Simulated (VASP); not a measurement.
Here is a VASP 6.6.1 calculation.

File INCAR:

```
SYSTEM = H13C7
PREC = Accurate
ENCUT = 520
EDIFF = 1E-6
ISMEAR = -1
SIGMA = 0.05
LREAL = Auto
LASPH = .True.
NELM = 120
ALGO = Normal
ISIF = 2
LWAVE = .False.
LCHARG = .False.
GGA = PE
IVDW = 12
NBANDS = 67
GGA_COMPAT = .False.
```

The input KPOINTS:

```
regular mesh
0
Gamma
  1 1 1
  0 0 0
```

File POSCAR:

```
H13C7
1.0
    8.2523720000      0.0000000000      0.0000000000
    0.0000000000      8.2523720000      0.0000000000
    0.0000000000      0.0000000000      8.2523720000
C H
14 26
Direct
    0.6001668369      0.2993321193      0.5965072830
    0.6508068226      0.4209698739      0.5272665847
    0.2075645645      0.5088961089      0.1259759012
    0.2082189218      0.4323968915      0.2715946397
    0.4872417288      0.5728777132      0.8770690415
    0.3905786118      0.6469412673      0.7725657544
    0.9175059001      1.0084736849      0.8407400927
    0.8264411735      0.8790199957      0.8473200190
    0.4920403491      0.9486484613      0.3470638502
    0.5600571569      0.8897320673      0.2127630698
    0.7904757565      0.3431377063      0.1980642656
    0.7800060395      0.2979143451      0.0464108986
    1.0106185228      0.7479788841      0.4222543531
    1.0056502543      0.8093915301      0.2696921564
    0.6715281376      0.5338949820      0.4574684709
    0.5919873704      0.2057953762      0.6803256082
    0.2959633909      0.5954893938      0.0890531837
    0.0909677848      0.5049457295      0.0606734646
    0.3183933056      0.4314638264      0.3505052850
    0.1182326730      0.3429559404      0.3118618501
    0.5987369450      0.6463474986      0.9125012784
    0.4653328764      0.4628487422      0.9438983119
    0.4137234725      0.7662403004      0.7222044765
    0.2706736924      0.5907150090      0.7497480724
    1.0212821235      1.0201794102      0.9161729500
    0.8927614994      1.1091356521      0.7556251706
    0.8740880804      0.7815934619      0.9263518416
    0.7111046376      0.8728399544      0.7861860808
    0.5485574329      1.0365868141      0.4283374526
    0.3751890971      0.9090598436      0.3877430634
    0.6690197679      0.9514355388      0.1830019296
    0.4996624001      0.7927296540      0.1416077705
    0.8211336086      0.4648724027      0.2414093790
    0.7985098103      0.2444145756      0.2895652305
    0.7948987273      0.3831867977     -0.0643936071
    0.7658888862      0.1743377540      0.0219573233
    0.9337678912      0.8107244802      0.5064604456
    1.0965089795      0.6464323227      0.4483559394
    0.9292722141      0.9050367579      0.2249413865
    1.1020952521      0.7614780332      0.1968040219
```

Potentials or basis: VASP PAW PBE potentials, release 64 (C, H).

Launch:

```sh
$ cat potpaw_PBE.64/C/POTCAR potpaw_PBE.64/H/POTCAR > POTCAR
$ mpirun -np 1 vasp_gam > vasp.out
```

Predict the largest force.

3.255 eV/Å.

Predict the pressure.

0.2 GPa.

Forces in eV/Å, atoms in the order of the input:
```
C    1.324  2.388 -1.228
C   -0.806 -0.207  0.022
C   -1.935 -0.806  1.881
C    1.552 -0.379 -0.449
C    1.986  2.052  0.464
C   -1.513 -0.755  0.226
C    0.101  1.584 -1.286
C    0.123 -1.224  0.853
C   -0.113 -0.217  0.305
C   -1.104 -0.027  0.717
C    0.989 -0.187  1.676
C    0.303  2.243 -2.339
C   -0.015  0.694 -1.662
C    0.994 -1.002  1.581
H   -0.112 -1.056  0.683
H   -0.408 -1.149  0.755
H    0.558  0.277 -0.196
H    0.513 -0.063 -0.304
H   -0.552  0.268 -0.412
H   -0.182  0.401 -0.309
H   -0.755 -1.173 -0.230
H   -0.111 -0.387 -0.149
H    0.127  0.035 -0.158
H    0.403  0.351 -0.370
H    0.996  0.090  0.351
H   -0.010 -0.181  0.480
H   -0.833  0.042 -0.264
H   -0.221 -0.470 -0.339
H    0.163  0.189 -0.400
H   -0.682 -0.406  0.240
H    1.064 -0.243 -0.925
H    0.575  0.673  0.069
H   -0.195 -0.088 -0.212
H   -0.410  0.672 -0.168
H   -0.403 -1.025  1.489
H   -0.281 -1.474 -0.593
H   -0.299 -0.438  1.021
H   -0.643  0.763  0.200
H   -0.228  0.344  0.089
H    0.039 -0.111 -1.111
```

Caveat: the k points lie up to 0.76 Å⁻¹ apart.

The PBE+D3(BJ) single point behind this (40 atoms in its input) took 76 s on one MPI rank of Intel Xeon 8481C. The host was shared with other jobs.
